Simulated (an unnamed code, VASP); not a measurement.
**Two plane-wave programs on KS8**

```
K S
1.0
     3.39318    0.00000    0.00000
     0.00000    5.87716    0.00000
     0.00000    0.00000    7.39294
K S
1 8
Direct
  0.50000 0.50000 0.00000
  0.50000 0.16667 0.73435
  0.00000 0.66667 0.73435
  0.00000 0.33333 0.73435
  0.50000 0.83333 0.73435
  0.00000 0.33333 0.26565
  0.50000 0.83333 0.26565
  0.50000 0.16667 0.26565
  0.00000 0.66667 0.26565
```

Alike in both runs: task single point; functional PBE; dispersion D3(BJ); k mesh 6 × 4 × 4; occupations gaussian, width 0.1 eV; no spin polarisation.

```csv
,VASP,unnamed code
version,VASP 6.6.1,unnamed code
potentials or method,"VASP PAW PBE potentials, release 64 (K_sv, S)","scalar-relativistic, plane waves, PAW"
plane-wave cutoff (eV),520,420
valence electrons in the cell,57,57
```

```tsv
	VASP	unnamed code	unnamed code less VASP
gap on the k mesh at the Fermi level (eV)	none	none	-
rms of the force components (eV/Å)	0.561	0.548	-0.0127
```

Atom by atom the forces differ by 0.018 eV/Å (rms over components). A gap of «none» marks a metal or a gap that the smearing closes.

Cost of the runs:

|  | VASP | unnamed code |
| --- | --- | --- |
| wall time | not given | 27 s |
| run on | 1 core | 1 thread |
| processor | Intel Xeon 6975P-C (Granite Rapids) | Intel Xeon at 2.5 GHz (Skylake/Cascade Lake) |
| launch command | `mpirun -np 1 vasp_std > vasp.out` | `dft run input.yaml --threads 1 --pin off --max-ram 2560MiB --backend cpu --events-out ev --progress --plain --runs-dir out` |

Each time is that of a single run on a shared host, so it is rough. A time includes anything else that the run computed. The unnamed code was a development build.
